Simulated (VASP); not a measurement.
Here is a VASP 6.6.1 calculation.

The input INCAR:

```
SYSTEM = V
PREC = Accurate ; ENCUT = 500
EDIFF = 1E-6 ; ISMEAR = -1
SIGMA = 0.1 ; LREAL = .False.
LASPH = .True. ; NELM = 200
ALGO = Normal ; ISIF = 2
LWAVE = .False. ; LCHARG = .False.
ISPIN = 2 ; MAGMOM = 1.2
LORBIT = 11 ; NUPDOWN = 1.2
LMAXMIX = 4 ; GGA = PE
NBANDS = 16 ; GGA_COMPAT = .False.
```

File KPOINTS:

```
regular mesh
0
Gamma
  12 12 12
  0 0 0
```

File POSCAR:

```
V
1.0
   -1.5132900000      1.5132900000      1.5132900000
    1.5132900000     -1.5132900000      1.5132900000
    1.5132900000      1.5132900000     -1.5132900000
V
1
Direct
    0.0000000000      0.0000000000      0.0000000000
```

Potentials or basis: VASP PAW PBE potentials, release 64 (V_sv).

The run is started by

```sh
$ cat potpaw_PBE.64/V_sv/POTCAR > POTCAR
$ mpirun -np 1 vasp_std > vasp.out
```

(1) What does it give for the pressure?

Results:

(1) 2.5 GPa.

Caveat: the total moment is fixed, so each spin has its own Fermi level and the state may be an excited one.

Cost: the PBE single point behind this took 27 s on one MPI rank of Intel Xeon 8481C. The host was shared, so the time is rough.
